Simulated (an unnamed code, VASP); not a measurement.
Mg2Sn in VASP and in the unnamed code

```
Mg Sn
1.0
     0.00000    3.33222    3.33222
     3.33222    0.00000    3.33222
     3.33222    3.33222    0.00000
Mg Sn
2 1
Direct
  0.25000 0.25000 0.25000
  0.75000 0.75000 0.75000
  0.00000 0.00000 0.00000
```

Alike in both runs: functional LDA; k mesh 10 × 10 × 10; occupations fermi-dirac, width 0.08 eV; no spin polarisation.

The unnamed code relaxed the structure, and its values are those at the end. VASP's run is a single point on that final structure, the one shown.

|  | VASP | unnamed code |
| --- | --- | --- |
| version | VASP 6.6.1 | unnamed code |
| potentials or method | VASP PAW LDA potentials, release 64 (Mg, Sn_d) | PAW with the unnamed code's default frozen-core files, scalar-relativistic |
| plane-wave cutoff (eV) | 600 | 420 |
| valence electrons in the cell | 18 | 34 |

VASP gave:

```
pressure (GPa) : -0.3
```

Question: What did the unnamed code give for the same quantities?

Answer: Pressure (GPa): 0.0.

LDA's correlation is that of Perdew and Zunger in VASP and of Perdew and Wang (1992) in the unnamed code. VASP's potentials hold 18 valence electrons a cell and the unnamed code's 34, so a difference there can come from the potentials and not from the codes.

Run times:

|  | VASP | unnamed code |
| --- | --- | --- |
| wall time | not given | 7.5 s |
| run on | 1 core | 2 threads |
| processor | Intel Xeon 6975P-C (Granite Rapids) | Arm Neoverse V1 |
| launch command | `mpirun -np 1 vasp_std > vasp.out` | `dft run input.yaml --threads 2 --pin off --max-ram 5120MiB --backend cpu --events-out ev --progress --plain --runs-dir out` |

Each time is that of a single run on a shared host, so it is rough. The unnamed code's time covers its whole relaxation, of 4 steps. The unnamed code was a development build.
